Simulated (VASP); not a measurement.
The system is ZnCd2S3.

```
Zn Cd S
1.0
     3.97518    0.00000    0.00000
    -1.98759    3.44261    0.00000
     0.00000    0.00000   19.50769
Zn Cd S
2 4 6
Direct
  0.33333 0.66667 0.00000
  0.66667 0.33333 0.50000
  0.33333 0.66667 0.33333
  0.33333 0.66667 0.66667
  0.66667 0.33333 0.16667
  0.66667 0.33333 0.83333
  0.33333 0.66667 0.12833
  0.33333 0.66667 0.46167
  0.33333 0.66667 0.79500
  0.66667 0.33333 0.29500
  0.66667 0.33333 0.62833
  0.66667 0.33333 0.96167
```

```yaml
Program: VASP 6.6.1
Task: relaxation of cell and atoms
Functional: PBE
Potentials_or_basis: VASP PAW PBE potentials, release 64 (Zn, Cd, S)
Cutoff: 600 eV
k_mesh: 6 × 6 × 1
Occupations: gaussian, width 0.1 eV
Spin: no spin polarisation
```

At the start: pressure 6.7 GPa; volume 22.25 Å³/atom.

Problem. Where does the relaxation end?

Solution. Over 8 steps the energy falls by 76.8 meV/atom and the volume is 24.10 Å³/atom (+8.3 %); space group P6_3mc (No. 186, to 0.1 Å) before and after.

The path:
```
step  energy change (eV)  largest force (eV/Å)  pressure (GPa)  volume (Å³)
   1              0.0000                1.5700            6.73       266.96
   2             -0.6525                0.5727           -2.27       304.65
   3             -0.7076                0.7678           -0.67       295.38
   4             -0.7982                0.5111           -0.42       293.36
   5             -0.8696                0.4138            0.21       289.49
   6             -0.9070                0.2718            0.00       290.09
   7             -0.9159                0.1553           -0.15       290.54
   8             -0.9221                0.0391            0.08       289.20
```

Final structure:
```yaml
crystal:
  lattice:
    - [4.07828, 0.00000, 0.00000]
    - [-2.03914, 3.53189, 0.00000]
    - [0.00000, 0.00000, 20.07797]
  atoms:
    - { symbol: Zn, position: [0.33333, 0.66667, 0.00134] }
    - { symbol: Zn, position: [0.66667, 0.33333, 0.50134] }
    - { symbol: Cd, position: [0.33333, 0.66667, 0.34004] }
    - { symbol: Cd, position: [0.33333, 0.66667, 0.66498] }
    - { symbol: Cd, position: [0.66667, 0.33333, 0.16498] }
    - { symbol: Cd, position: [0.66667, 0.33333, 0.84004] }
    - { symbol: S, position: [0.33333, 0.66667, 0.11851] }
    - { symbol: S, position: [0.33333, 0.66667, 0.46771] }
    - { symbol: S, position: [0.33333, 0.66667, 0.79243] }
    - { symbol: S, position: [0.66667, 0.33333, 0.29243] }
    - { symbol: S, position: [0.66667, 0.33333, 0.61851] }
    - { symbol: S, position: [0.66667, 0.33333, 0.96771] }
```

Timing: the PBE cell relaxation behind this (12 atoms in its input) took 20 min of wall time on one MPI rank of virtual AMD Turin. Launch command: `mpirun -np 1 vasp_std > vasp.out`. The host was shared with other jobs, which can slow a run.
